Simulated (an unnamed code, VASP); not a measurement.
TiN in VASP and in the unnamed code

```
Ti N
1.0
     0.00000    2.08664    2.08664
     2.08664    0.00000    2.08664
     2.08664    2.08664    0.00000
Ti N
1 1
Cartesian
  0.0000 0.0000 0.0000
  2.0866 2.0866 2.0866
```

Alike in both runs: functional LDA; k mesh 16 × 16 × 16; occupations fermi-dirac, width 0.15 eV; no spin polarisation.

The unnamed code relaxed the structure, and its values are those at the end. VASP's run is a single point on that final structure, the one shown.

|  | VASP | unnamed code |
| --- | --- | --- |
| version | VASP 6.6.1 | unnamed code |
| potentials or method | VASP PAW LDA potentials, release 64 (Ti_sv, N_h) | scalar-relativistic, plane waves, PAW |
| plane-wave cutoff (eV) | 1330 | 600 |
| valence electrons in the cell | 17 | 17 |

VASP gave:

* gap on the k mesh at the Fermi level (eV): none
* pressure (GPa): 0.9

**Question.** Which values does the unnamed code return?

**Answer.** gap on the k mesh at the Fermi level (eV): none; pressure (GPa): 0.0.

The unnamed code warns that its potentials were made for another functional, while VASP's fit it. LDA's correlation is that of Perdew and Zunger in VASP and of Perdew and Wang (1992) in the unnamed code. A gap of «none» marks a metal or a gap that the smearing closes.

Cost of the runs:

|  | VASP | unnamed code |
| --- | --- | --- |
| wall time | not given | 4.8 s |
| run on | 1 core | 4 threads |
| processor | Intel Xeon Platinum 8259CL (Skylake/Cascade Lake) | Arm Neoverse V1 |
| launch command | `mpirun -np 1 vasp_std > vasp.out` | `dft run input.yaml --threads 4 --pin off --max-ram 10240MiB --backend cpu --events-out ev --progress --plain --runs-dir out` |

Each time is that of a single run on a shared host, so it is rough. The unnamed code's time covers its whole relaxation, of 4 steps. The unnamed code was a development build.
